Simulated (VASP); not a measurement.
Wanted: the native input for a VASP 6.6.1 run.

```
Task                   : single point
Functional             : LDA
Potentials or basis    : VASP PAW LDA potentials, release 64 (Be, Cl)
Cutoff                 : 520 eV
k mesh                 : 6 × 4 × 1
Occupations            : gaussian, width 0.1 eV
Spin                   : no spin polarisation
Dipole correction      : yes
Further INCAR settings : LREAL = Auto; ALGO = Normal; EDIFF = 1e-06; NBANDS = 46
```

The structure of Be24Cl lies in POSCAR:

```
Be24Cl
1.0
    4.4524297778      0.0000000000      0.0000000000
    0.0000000000      7.0331519559      0.0000000000
    0.0000000000      0.0000000000     19.7998741415
Be Cl
24 1
Direct
    0.0000000000      0.3750000000      0.2020214862
    0.0000000000      0.8750000000      0.2020214862
    0.5000000000      0.3750000000      0.2020214862
    0.5000000000      0.8750000000      0.2020214862
    0.2500000000      0.1250000000      0.2344789088
    0.2500000000      0.6250000000      0.2344789088
    0.7500000000      0.1250000000      0.2344789088
    0.7500000000      0.6250000000      0.2344789088
    0.2500000000      0.3750000000      0.2993937541
    0.2500000000      0.8750000000      0.2993937541
    0.7500000000      0.3750000000      0.2993937541
    0.7500000000      0.8750000000      0.2993937541
    0.0000000000      0.1250000000      0.3261495625
    0.0000000000      0.6250000000      0.3261495625
    0.5000000000      0.1250000000      0.3261495625
    0.5000000000      0.6250000000      0.3261495625
    0.0000000000      0.3750000000      0.3969669015
    0.0000000000      0.8750000000      0.3969669015
    0.5000000000      0.3750000000      0.3969669015
    0.5000000000      0.8750000000      0.3969669015
    0.2500000000      0.1250000000      0.4191882273
    0.2500000000      0.6250000000      0.4191882273
    0.7500000000      0.1250000000      0.4191882273
    0.7500000000      0.6250000000      0.4191882273
    0.4166666667      0.3750000000      0.5055981113
```

One way to write it, as run:

INCAR

```
SYSTEM = Be24Cl
  ALGO = Normal
  DIPOL = 0.5 0.5 0.321
  EDIFF = 1E-6
  ENCUT = 520
  IDIPOL = 3
  ISIF = 2
  ISMEAR = 0
  LASPH = .True.
  LCHARG = .True.
  LDIPOL = .True.
  LELF = .True.
  LREAL = Auto
  LVACPOTAV = .True.
  LVHAR = .True.
  LWAVE = .False.
  NBANDS = 46
  NELM = 80
  PREC = Accurate
  SIGMA = 0.1
```

KPOINTS

```
k-points
0
Gamma
  6 4 1
  0 0 0
```

Potentials or basis: VASP PAW LDA potentials, release 64 (Be, Cl).

Run with:

```sh
$ cat potpaw_LDA.64/Be/POTCAR potpaw_LDA.64/Cl/POTCAR > POTCAR
$ mpirun -np 1 vasp_std > vasp.out
```

It gave:

```yaml
Largest_force: 0.949 eV/Å
Band_gap_on_the_k_mesh: zero (an odd number of electrons rules out a gap without spin polarisation)
```

Wall time 8.7 min on 1 thread of Intel(R) Xeon(R) 6975P-C (Granite Rapids), with other jobs on the host, peak memory 0.58 GiB.
